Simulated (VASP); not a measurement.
Runs of VASP 6.6.1 on ZrH. The structure is that of space group P-6m2 (No. 187), or close to it. The cells are those of the table. 

```tsv
task	spin	cell	k mesh	gap on the mesh (eV)	pressure (GPa)
single point	off	a = 3.141, b = 3.141, c = 2.909 Å, angles 90.0, 90.0, 120.0°, 2 atoms	24 × 24 × 18	none	0.0
single point	off	a = 2.866, b = 2.866, c = 2.807 Å, angles 90.0, 90.0, 120.0°, 2 atoms	6 × 6 × 6	none	(a)
relaxation of cell and atoms	off	relaxed from a = 2.866, b = 2.866, c = 2.807 Å, angles 90.0, 90.0, 120.0°, 2 atoms	6 × 6 × 6	none	-0.3
single point	collinear	a = 3.135, b = 3.135, c = 2.947 Å, angles 90.0, 90.0, 120.0°, 2 atoms	6 × 6 × 6	none	-0.2
```

Alike in all rows: level PBE; potentials or basis VASP PAW PBE potentials, release 64 (Zr_sv, H); cutoff (eV) 500; smearing gaussian 0.1 eV.

Task: Fill in the values left out.

Result: (a) 37.4.

Caveats: some runs use coarse meshes; an odd number of electrons without spin polarisation forces a metal (at least some runs); a magnetic or distorted state may lie lower (at least some runs); a moment this small can come from the mesh or the smearing (at least some runs).

A k mesh can miss the band edges, and the runs leave out spin-orbit coupling on Zr.

A gap of «none» marks levels without a gap at the run's occupations.

Wall-clock times with 2 atoms in the input: PBE cell relaxation, 18 s; PBE single point (3 runs), 7.2 s to 1.8 min each. They ran on one MPI rank of Intel Xeon 8481C. Launch command: `mpirun -np 1 vasp_std > vasp.out`. Each time covers all that its run computed. The hosts were shared with other jobs, which can slow a run.
